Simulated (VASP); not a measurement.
Input of a VASP 6.6.1 run:

File INCAR:

```
  ALGO = Normal
  DIPOL = 0.5 0.5 0.285
  EDIFF = 1E-6
  ENCUT = 400
  GGA = PS
  GGA_COMPAT = False
  IDIPOL = 3
  ISIF = 2
  ISMEAR = 0
  IVDW = 13
  LASPH = True
  LCHARG = False
  LDIPOL = True
  LREAL = False
  LWAVE = False
  NBANDS = 20
  NELM = 120
  NELMDL = -8
  PREC = Accurate
  SIGMA = 0.03
```

Contents of KPOINTS:

```
k-points
0
Gamma
  12 12 1
```

File POSCAR:

```
MoS2
1.0
    3.1250602618      0.0000000000      0.0000000000
   -1.5625301309      2.7063815750      0.0000000000
    0.0000000000      0.0000000000     30.0399999981
S Mo
2 1
Direct
    0.6666666667      0.3333333333      0.2329760177
    0.6666666667      0.3333333333      0.3369307733
    0.3333333333      0.6666666667      0.2849533955
```

Potentials or basis: VASP PAW PBE potentials, release 64 (S, Mo_sv).

Command:

```sh
$ cat potpaw_PBE.64/S/POTCAR potpaw_PBE.64/Mo_sv/POTCAR > POTCAR
$ mpirun -np 1 vasp_std > vasp.out
```

Question: Estimate the band gap on the k mesh.

Answer: 1.87 eV.

Question: Predict the dispersion energy per atom.

Answer: -0.171 eV.

Timing: the PBEsol+D4 single point behind this (3 atoms in its input) took 1.8 min of wall time on one MPI rank of Intel Xeon (Emerald Rapids). The host was shared with other jobs, which can slow a run.
